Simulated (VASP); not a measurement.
Here is a VASP 6.6.1 calculation.

File INCAR:

```
PREC = Accurate
ENCUT = 520
EDIFF = 1E-6
ISMEAR = -1
SIGMA = 0.05
LREAL = False
LASPH = True
NELM = 100
ALGO = Normal
ISIF = 2
LWAVE = False
LCHARG = False
GGA = PS
NBANDS = 39
```

File KPOINTS:

```
Automatic mesh
0
Gamma
  7 7 4
```

File POSCAR:

```
MgGe2
1.0
    5.5122357700     -1.8222385750      0.0000000000
    5.5307342300      1.8774534250      0.0000000000
   -3.2176250000     -0.0160881250      6.0077740000
Ge Mg
4 2
Direct
    0.5292340000      0.5292340000      0.2936210000
    0.4707660000      0.4707660000      0.7063790000
    0.8803900000      0.8803900000      0.9854400000
    0.1196100000      0.1196100000      0.0145600000
    0.8152860000      0.8152860000      0.3492530000
    0.1847140000      0.1847140000      0.6507470000
```

Potentials or basis: VASP PAW PBE potentials, release 64 (Ge_d, Mg).

Command:

```console
$ cat potpaw_PBE.64/Ge_d/POTCAR potpaw_PBE.64/Mg/POTCAR > POTCAR
$ mpirun -np 1 vasp_std > vasp.out
```

(1) What does it give for the pressure?

(2) Predict the largest force.

(3) Estimate the band gap on the k mesh.

Results:

(1) -2.9 GPa.

(2) 0.185 eV/Å.

(3) zero (bands 30 and 31 overlap by 1.98 eV).

Caveat: the PAW data sets were made with another functional, which shifts forces and pressure a little.

The PBEsol single point behind this (6 atoms in its input) took 13 min on one MPI rank of Intel Xeon 6975P-C (Granite Rapids). The host was shared, so the time is rough.
